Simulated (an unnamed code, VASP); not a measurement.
SiC in VASP and in the unnamed code

File INCAR:

```
PREC = Accurate
ENCUT = 520
EDIFF = 1E-6
ISMEAR = 0
SIGMA = 0.04
LREAL = False
LASPH = True
NELM = 120
ALGO = Normal
ISIF = 2
LWAVE = False
LCHARG = False
LDIPOL = True
IDIPOL = 3
DIPOL = 0.5 0.5 0.631
GGA = RE
IVDW = 12
NBANDS = 26
GGA_COMPAT = False
NELMDL = -8
```

KPOINTS

```
Automatic mesh
0
Gamma
  6 6 1
```

The input POSCAR:

```
SiC
1.0
    0.0000000288      6.1484541907      0.0000000000
   -5.3247175376     -3.0742270705      0.0000000000
    0.0000000000      0.0000000000     20.6600000000
Si C
4 4
Direct
    0.1666666667      0.3333333333      0.6290833957
    0.1614506971      0.8305356790      0.6292400509
    0.6639974317      0.3331310928      0.6321339507
    0.6637900647      0.8356158326      0.6293636405
    0.3307091863      0.1631801131      0.6324697010
    0.3306118776      0.6665322429      0.6297375932
    0.8340243565      0.1698388294      0.6325390370
    0.8272445207      0.6664442821      0.6327878042
```

Input for the unnamed code:

```yaml
crystal:
  lattice:
    - [2.88e-08, 6.1484541907, 0.0]
    - [-5.3247175376, -3.0742270705, 0.0]
    - [0.0, 0.0, 20.66]
  atoms:
    - { symbol: Si, position: [0.1666666667, 0.3333333333, 0.6290833957] }
    - { symbol: Si, position: [0.1614506971, 0.830535679, 0.6292400509] }
    - { symbol: Si, position: [0.6639974317, 0.3331310928, 0.6321339507] }
    - { symbol: Si, position: [0.6637900647, 0.8356158326, 0.6293636405] }
    - { symbol: C, position: [0.3307091863, 0.1631801131, 0.632469701] }
    - { symbol: C, position: [0.3306118776, 0.6665322429, 0.6297375932] }
    - { symbol: C, position: [0.8340243565, 0.1698388294, 0.632539037] }
    - { symbol: C, position: [0.8272445207, 0.6664442821, 0.6327878042] }
basis:
  ecutwfc: 420
kpoints:
  mp_grid: { grid: [6, 6, 1] }
hamiltonian:
  xc: revpbe
  dispersion: d3bj
  pseudopotentials: { kind: paw, paw: { folder: soft_1 } }
scf:
  occupations: { method: gaussian, width: 0.04 }
  n_extra_bands: 8
  max_iter: 160
output:
  forces: true
  eigenvalues: true
  write_density: true
  write_potential: true
  elf: true
  volumetric_format: npy
efield:
  axis: 3
  dipole_correction: true
```

Alike in both runs: task single point; functional revPBE; dispersion D3(BJ); k mesh 6 × 6 × 1; occupations gaussian, width 0.04 eV; no spin polarisation.

```csv
,VASP,unnamed code
version,VASP 6.6.1,unnamed code
potentials or method,"VASP PAW PBE potentials, release 64 (Si, C)","scalar-relativistic, plane waves, PAW"
plane-wave cutoff (eV),520,420
valence electrons in the cell,32,32
```

The unnamed code gave:

```
gap on the k mesh at the Fermi level (eV) : 2.59
least direct gap on the mesh (eV)         : 2.63
rms of the force components (eV/Å)        : 0.169
```

Problem. What did VASP give for the same quantities?

Solution. gap on the k mesh at the Fermi level (eV): 2.58; least direct gap on the mesh (eV): 2.62; rms of the force components (eV/Å): 0.170.

VASP's potentials were made for PBE, not for revPBE. Atom by atom the forces differ by 0.002 eV/Å (rms over components). The unnamed code's warnings: xc potential rough in thin density.

Run times:

|  | VASP | unnamed code |
| --- | --- | --- |
| wall time | not given | 17 s |
| run on | 1 core | 2 threads |
| processor | virtual AMD Turin | AMD EPYC 7R13 (Zen 3) |
| launch command | `mpirun -np 1 vasp_std > vasp.out` | `dft run input.yaml --threads 2 --pin off --max-ram 32768MiB --backend cpu --events-out ev --progress --plain --runs-dir out` |

Each time is that of a single run on a host shared with other jobs, which can slow it. A time includes anything else that the run computed. The unnamed code was a development build.
